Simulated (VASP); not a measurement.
# Hf4Si3O16 (a cell with a defect) in VASP: further runs

Runs on Hf4Si3O16 (a cell with a defect). Level: PBE. Tasks: single point.

Program: VASP 6.6.1. These are calculated values, not measurements. Logs are shortened: lines on timing, memory, paths and dates and some standing lists are left out, and cuts for length are marked.

**1. The cell of the first run**

The cell holds a defect, 23 atoms: a = 6.647 Å, b = 6.647 Å, c = 6.015 Å, α = 90.00°, β = 90.00°, γ = 90.00°.

**2. Single point, PBE**

The input, INCAR:

```
SYSTEM = Hf4Si3O16
  PREC = Accurate
  ENCUT = 520
  EDIFF = 1E-6
  ISMEAR = -1
  SIGMA = 0.01
  LREAL = .FALSE.
  LASPH = .TRUE.
  NELM = 120
  ALGO = Normal
  ISIF = 2
  LWAVE = .FALSE.
  LCHARG = .FALSE.
  GGA = PE
  NBANDS = 91
  NELECT = 152.0
  GGA_COMPAT = .FALSE.
```

The input, KPOINTS:

```
regular mesh
0
G
  1 1 1
  0 0 0
```

The input, POSCAR:

```
Hf4Si3O16
1.0
    6.6465279200      0.0000000000      0.0000000000
    0.0000000000      6.6465279200      0.0000000000
    0.0000000000      0.0000000000      6.0147349600
Hf Si O
4 3 16
Direct
    0.0032660662      0.0077717269      0.0293455990
    0.4792047876      0.4996508011      0.4059706731
    0.0464132557      0.5091052111      0.2017227705
    0.5044707613     -0.0021555615      0.7579294899
   -0.3367383733      0.4981336180      0.8657114627
    0.5058069477      0.0014064486      0.2557680447
    0.0056039786      0.0045298839      0.5166485341
    0.0075586834      0.8183665314      0.3450509480
    0.5395850349      0.2839354657      0.8507568553
    0.2073953524      0.5043847014      0.5099080875
    0.6977990698     -0.0066908618      0.0997046427
    0.3187483789      0.0074666052      0.0882908397
    0.7452149543      0.5035523871      0.6080316131
    0.0012641187      0.1898347551      0.3432207759
    0.5302007367      0.7094937472      0.8492859675
    0.3299521233      0.4846098653      0.1183224206
    0.8111180852     -0.0032911921      0.6745479272
    0.0136295222      0.7174580559      0.9409668153
    0.5118482975      0.1849636404      0.4287056732
   -0.0089275184      0.2930641417      0.9341465646
    0.4981939503      0.8164322885      0.4269228847
    0.2020510583      0.0094173982      0.6741437531
    0.7210698665      0.5068813432      0.1355870218
```

Potentials or basis: VASP PAW PBE potentials, release 64 (Hf_pv, Si, O).

Command:

```console
$ cat potpaw_PBE.64/Hf_pv/POTCAR potpaw_PBE.64/Si/POTCAR potpaw_PBE.64/O/POTCAR > POTCAR
$ mpirun -np 1 vasp_gam > vasp.out
```

OUTCAR:

```text
SYSTEM = Hf4Si3O16
   PREC = Accurate
   ENCUT = 520
   EDIFF = 1E-6
   ISMEAR = -1
   LREAL = .FALSE.
   LASPH = .TRUE.
   NELM = 120
   ISIF = 2
   GGA = PE
   NELECT = 152.0

 ion  position               nearest neighbor table
   1  0.003  0.008  0.029-  20 1.98  18 2.00  11 2.08  12 2.13  14 2.24   8 2.28  17 2.49  22 2.51
                             7 2.93   7 3.08   3 3.48   3 3.50   4 3.70   4 3.71
   2  0.479  0.500  0.406-  10 1.91  16 2.00  19 2.11  21 2.11  13 2.15  23 2.29   5 3.02   3 3.13
                             6 3.44   6 3.46   5 3.47
   3  0.046  0.509  0.202-  16 1.96  18 2.10  10 2.14  20 2.19  23 2.20   8 2.24  14 2.31   2 3.13
                             5 3.25   1 3.48   1 3.50
   4  0.504  0.998  0.758-   9 2.00  15 2.00  22 2.07  17 2.10  21 2.33  19 2.34  12 2.34  11 2.42
                             6 2.99   6 3.02   1 3.70   1 3.71
   5  0.663  0.498  0.866-  13 1.64   9 1.65  15 1.66  23 1.67   2 3.02   3 3.25   2 3.47
   6  0.506  0.001  0.256-  11 1.59  12 1.60  19 1.60  21 1.60   4 2.99   4 3.02   2 3.44   2 3.46

   7  0.006  0.005  0.517-  17 1.60   8 1.61  22 1.61  14 1.61   1 2.93   1 3.08
   8  0.008  0.818  0.345-   7 1.61   3 2.24   1 2.28
   9  0.540  0.284  0.851-   5 1.65   4 2.00
  10  0.207  0.504  0.510-   2 1.91   3 2.14
  11  0.698  0.993  0.100-   6 1.59   1 2.08   4 2.42
  12  0.319  0.007  0.088-   6 1.60   1 2.13   4 2.34
  13  0.745  0.504  0.608-   5 1.64   2 2.15
  14  0.001  0.190  0.343-   7 1.61   1 2.24   3 2.31
  15  0.530  0.709  0.849-   5 1.66   4 2.00
  16  0.330  0.485  0.118-   3 1.96   2 2.00
  17  0.811  0.997  0.675-   7 1.60   4 2.10   1 2.49
  18  0.014  0.717  0.941-   1 2.00   3 2.10
  19  0.512  0.185  0.429-   6 1.60   2 2.11   4 2.34
  20  0.991  0.293  0.934-   1 1.98   3 2.19
  21  0.498  0.816  0.427-   6 1.60   2 2.11   4 2.33
  22  0.202  0.009  0.674-   7 1.61   4 2.07   1 2.51
  23  0.721  0.507  0.136-   5 1.67   3 2.20   2 2.29

  LATTYP: Found a simple tetragonal cell.
 ALAT       =     6.6465279200
 C/A-ratio  =     0.9049439094

  Lattice vectors:

 A1 = (   6.6465279200,   0.0000000000,   0.0000000000)
 A2 = (   0.0000000000,   6.6465279200,   0.0000000000)
 A3 = (   0.0000000000,   0.0000000000,   6.0147349600)

Analysis of symmetry for initial positions (statically):
=====================================================================
 Subroutine PRICEL returns:
 Original cell was already a primitive cell.

 Routine SETGRP: Setting up the symmetry group for a
 simple tetragonal supercell.

 Subroutine GETGRP returns: Found  1 space group operations
 (whereof  1 operations were pure point group operations)
 out of a pool of 16 trial point group operations.

The static configuration has the point symmetry C_1 .

Analysis of symmetry for dynamics (positions and initial velocities):
=====================================================================
 Subroutine PRICEL returns:
 Original cell was already a primitive cell.

 Routine SETGRP: Setting up the symmetry group for a
 simple tetragonal supercell.

 Subroutine GETGRP returns: Found  1 space group operations
 (whereof  1 operations were pure point group operations)
 out of a pool of 16 trial point group operations.

The dynamic configuration has the point symmetry C_1 .

 Subroutine INISYM returns: Found  1 space group operations
 (whereof  1 operations are pure point group operations),
 and found     1 'primitive' translations

----------------------------------------------------------------------------------------

                                     Primitive cell

  volume of cell :     265.7089

  direct lattice vectors                    reciprocal lattice vectors
     6.646527920  0.000000000  0.000000000     0.150454495  0.000000000  0.000000000
     0.000000000  6.646527920  0.000000000     0.000000000  0.150454495  0.000000000
     0.000000000  0.000000000  6.014734960     0.000000000  0.000000000  0.166258365

  length of vectors
     6.646527920  6.646527920  6.014734960     0.150454495  0.150454495  0.166258365

  position of ions in fractional coordinates (direct lattice)
     0.003266066  0.007771727  0.029345599
     0.479204788  0.499650801  0.405970673
     0.046413256  0.509105211  0.201722770
     0.504470761  0.997844439  0.757929490
     0.663261627  0.498133618  0.865711463
     0.505806948  0.001406449  0.255768045
[... 15 lines left out ...]
     0.202051058  0.009417398  0.674143753
     0.721069867  0.506881343  0.135587022

  ion indices of the primitive-cell ions
   primitive index   ion index
                 1           1
                 2           2
                 3           3
                 4           4
                 5           5
                 6           6
[... 15 lines left out ...]
                22          22
                23          23

----------------------------------------------------------------------------------------

 KPOINTS: regular mesh

Automatic generation of k-mesh.
 Grid dimensions read from file:
 generate k-points for:    1    1    1

 Generating k-lattice:

  Cartesian coordinates                     Fractional coordinates (reciprocal lattice)
     0.150454495  0.000000000  0.000000000     1.000000000  0.000000000  0.000000000
     0.000000000  0.150454495  0.000000000     0.000000000  1.000000000  0.000000000
     0.000000000  0.000000000  0.166258365     0.000000000  0.000000000  1.000000000

  Length of vectors
     0.150454495  0.150454495  0.166258365

  Shift w.r.t. Gamma in fractional coordinates (k-lattice)
     0.000000000  0.000000000  0.000000000

 Subroutine IBZKPT returns following result:
 ===========================================

 Found      1 irreducible k-points:

 Following reciprocal coordinates:
            Coordinates               Weight
  0.000000  0.000000  0.000000      1.000000
   k-points           NKPTS =      1   k-points in BZ     NKDIM =      1   number of bands    NBANDS=     91
   number of dos      NEDOS =    301   number of ions     NIONS =     23
   total plane-waves  NPLWV = 120000
   dimension x,y,z NGX =    50 NGY =   50 NGZ =   48
   dimension x,y,z NGXF=   100 NGYF=  100 NGZF=   96
   ions per type =               4   3  16
   NGX,Y,Z   is equivalent  to a cutoff of  12.51, 12.51, 13.27 a.u.
   NGXF,Y,Z  is equivalent  to a cutoff of  25.01, 25.01, 26.53 a.u.
 SYSTEM =  Hf4Si3O16
   PREC   = accura    normal or accurate (medium, high low for compatibility)
   ISTART =      0    job   : 0-new  1-cont  2-samecut
   ICHARG =      2    charge: 1-file 2-atom 10-const
   ISPIN  =      1    spin polarized calculation?
   LNONCOLLINEAR =      F non collinear calculations
   LSORBIT =      F    spin-orbit coupling
   LASPH  =      T    aspherical Exc in radial PAW
   ENCUT  =  520.0 eV  38.22 Ry    6.18 a.u.  12.36 12.36 11.18*2*pi/ulx,y,z
   NELM   =    120;   NELMIN=  2; NELMDL= -5     # of ELM steps
   EDIFF  = 0.1E-05   stopping-criterion for ELM
   LREAL  =      F    real-space projection
   EDIFFG = 0.1E-04   stopping-criterion for IOM
   NSW    =      0    number of steps for IOM
   IBRION =     -1    ionic relax: 0-MD 1-quasi-New 2-CG
   NFREE  =      0    steps in history (QN), initial steepest desc. (CG)
   ISIF   =      2    stress and relaxation
   ISYM   =      2    0-nonsym 1-usesym 2-fastsym
   POTIM  = 0.5000    time-step for ionic-motion
   TEBEG  =    0.0;   TEEND  =   0.0 temperature during run
   PSTRESS=    0.0 pullay stress
   NELECT =     152.0000    total number of electrons
   NUPDOWN=      -1.0000    fix difference up-down
   EMIN   =  10.00;   EMAX   =-10.00  energy-range for DOS
   EFERMI =   0.00;   METHOD = LEGACY
   ISMEAR =    -1;   SIGMA  =   0.01  broadening in eV -4-tet -1-fermi 0-gaus
   EFERMI_NEDOS =   21; number of points for ismear=-14 and -15
   IALGO  =     38    algorithm
   IMIX   =      4    mixing-type and parameters
     AMIX     =   0.40;   BMIX     =  1.00
     AMIX_MAG =   1.60;   BMIX_MAG =  1.00
  volume/ion in A,a.u.               =      11.55        77.96
  Fermi-wavevector in a.u.,A,eV,Ry     =   1.359004  2.568145 25.128478  1.846891
  Thomas-Fermi vector in A             =   2.485789
   LORBIT       =      0    0 simple, 1 ext, 2 COOP (PROOUT), +10 PAW based schemes
   GGA     = PE    functional components
   LHFCALC =     F    Hartree Fock is set to
   AEXX    =    0.0000 exact exchange contribution
   IVDW    =     0    specifies the selected vdW correction
   LEPSILON=     F    determine dielectric tensor
   LRPA    =     F    only Hartree local field effects (RPA)
 non-spin polarized calculation
  energy-cutoff  :      520.00
  volume of cell :      265.71
 maximum number of plane-waves:      3592
 NGX is ok and might be reduce to    50
   NGX = 25   NGY = 25   NGZ = 23

 number of electron     151.9999991 magnetization

 Free energy of the ion-electron system (eV)
  ---------------------------------------------------
  ext. energy  EPLUGINS =         0.00000000
  ---------------------------------------------------
  free energy    TOTEN  =      -181.91681738 eV

  energy without entropy =     -181.91681738  energy(sigma->0) =     -181.91681738

 E-fermi :   3.7363     XC(G=0): -10.8343

 val. band max:        3.4938890995   @ k =   0.0000   0.0000   0.0000
 cond. band min:       7.7075920941   @ k =   0.0000   0.0000   0.0000
 fundamental gap:      4.2137029947
 Fermi energy:         3.7362623625

 k-point     1 :       0.0000    0.0000    0.0000
  band No.  band energies     occupation
      1     -27.6061      2.00000
      2     -27.5758      2.00000
      3     -27.4694      2.00000
      4     -26.9096      2.00000
      5     -26.8723      2.00000
      6     -26.8519      2.00000
[... 80 lines left out ...]
     87       8.9663      0.00000
     88       9.1331      0.00000
 [bands above 88 left out]

------------------------ aborting loop because EDIFF is reached ----------------------------------------

  FORCE on cell =-STRESS in cart. coord.  units (eV):
  Direction    XX          YY          ZZ          XY          YZ          ZX
  --------------------------------------------------------------------------------------
  -------------------------------------------------------------------------------------
  Total       41.4766636     39.0218018     49.2282584      0.4744673      0.3895232     -4.2066909
  in kB      250.0968573    235.2944805    296.8375867      2.8609531      2.3487554    -25.3655930
  external PRESSURE =     260.7429748 kB  Pullay stress =       0.0000000 kB

 VOLUME and BASIS-vectors are now :
 -----------------------------------------------------------------------------
  energy-cutoff  :      520.00
  volume of cell :      265.71
      direct lattice vectors                 reciprocal lattice vectors
     6.646527920  0.000000000  0.000000000     0.150454495  0.000000000  0.000000000
     0.000000000  6.646527920  0.000000000     0.000000000  0.150454495  0.000000000
     0.000000000  0.000000000  6.014734960     0.000000000  0.000000000  0.166258365

 POSITION                                       TOTAL-FORCE (eV/Angst)
 -----------------------------------------------------------------------------------
      0.02171      0.05165      0.17651        -0.015792      0.000939      0.041367
      3.18505      3.32094      2.44181         0.009257     -0.006434     -0.037395
      0.30849      3.38378      1.21331         0.019593      0.017034     -0.047851
      3.35298      6.63220      4.55875         0.019438      0.011812      0.019613
      4.40839      3.31086      5.20702         0.002690     -0.010921      0.044109
      3.36186      0.00935      1.53838        -0.004727      0.006135     -0.017533
[... 15 lines left out ...]
      1.34294      0.06259      4.05480         0.145591     -0.004081      0.087166
      4.79261      3.36900      0.81552         0.068140      0.004960      0.140084
 -----------------------------------------------------------------------------------
    total drift:                               -0.000921     -0.001352      0.000073

  FREE ENERGIE OF THE ION-ELECTRON SYSTEM (eV)
  ---------------------------------------------------
  free  energy   TOTEN  =      -181.9168173824 eV

  energy  without entropy=     -181.9168173824  energy(sigma->0) =     -181.91681738
```

Run time: 53 s. Hardware: 1 thread of Intel Xeon 8481C, shared host; peak memory 0.32 GiB.

Results:

```
Free energy   : -181.9168 eV
Largest force : 0.207 eV/Å
```

Forces in eV/Å, atoms in the order of the input:
```
Hf  -0.016  0.001  0.041
Hf   0.009 -0.006 -0.037
Hf   0.020  0.017 -0.048
Hf   0.019  0.012  0.020
Si   0.003 -0.011  0.044
Si  -0.005  0.006 -0.018
Si   0.013  0.004  0.033
O    0.014 -0.095 -0.139
O   -0.030 -0.194 -0.065
O    0.063  0.005 -0.143
O    0.164  0.005 -0.093
O   -0.136 -0.002 -0.103
O   -0.069  0.005 -0.152
O    0.016  0.072 -0.144
O   -0.026  0.188 -0.063
O   -0.078  0.021  0.166
O   -0.150 -0.003  0.088
O    0.003  0.055  0.130
O   -0.019  0.135  0.071
O    0.008 -0.076  0.112
O   -0.018 -0.138  0.074
O    0.146 -0.004  0.087
O    0.068  0.005  0.140
```

Caveat: the k points lie up to 1.04 Å⁻¹ apart, too coarse for converged energies, forces and pressures; the cell carries a net charge on a neutralising background, which shifts energy and pressure; the cell is charged against a uniform background, so pressure and absolute levels hang on convention; spin-orbit coupling is left out, which moves the levels of the heavy elements.

(Part 1 of 2 ends here.)
